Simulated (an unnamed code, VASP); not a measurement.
# Two plane-wave programs on AlH3

```
CELL_PARAMETERS angstrom
5.53041 0.00000 0.00000
0.00000 5.53041 0.00000
0.00000 0.00000 5.53041
ATOMIC_POSITIONS crystal
Al 0.87500 0.12500 0.62500
Al 0.37500 0.37500 0.37500
Al 0.12500 0.62500 0.87500
Al 0.62500 0.87500 0.12500
H 0.62500 0.29605 0.54605
H 0.12500 0.20395 0.45395
H 0.04605 0.87500 0.70395
H 0.95395 0.37500 0.79605
H 0.79605 0.95395 0.37500
H 0.70395 0.04605 0.87500
H 0.20395 0.45395 0.12500
H 0.29605 0.54605 0.62500
H 0.45395 0.12500 0.20395
H 0.54605 0.62500 0.29605
H 0.87500 0.70395 0.04605
H 0.37500 0.79605 0.95395
```

Alike in both runs: task relaxation of cell and atoms; functional PBE; k mesh 4 × 4 × 4; no spin polarisation.

```csv
,VASP,unnamed code
version,VASP 6.6.1,unnamed code
potentials or method,"VASP PAW PBE potentials, release 64 (Al, H)","scalar-relativistic, plane waves, PAW"
plane-wave cutoff (eV),500,420
occupations,"gaussian, width 0.01 eV",fixed
valence electrons in the cell,24,24
```

The unnamed code gave:

| Property | Result |
| --- | --- |
| gap on the k mesh at the Fermi level, each at its own relaxed structure (eV) | 3.49 |
| relaxed volume (Å³/atom) | 10.58 |
| relaxed length of the cell vector where the two differ most in proportion (Å) | 5.532 |

Question: Estimate VASP's values.

Answer: gap on the k mesh at the Fermi level, each at its own relaxed structure (eV): 3.50; relaxed volume (Å³/atom): 10.53; relaxed length of the cell vector where the two differ most in proportion (Å): 5.524.

Time and hardware:

- unnamed code: 6.2 s of wall time on 4 threads of an Intel Xeon Platinum 8488C (Sapphire Rapids), started by `dft run input.yaml --threads 4 --pin off --max-ram 8192MiB --backend cpu --events-out ev --progress --plain --runs-dir out`.

Each run was timed once on a host shared with other jobs, which can slow it. The unnamed code's time covers its whole relaxation, of 4 steps. The unnamed code was a development build.
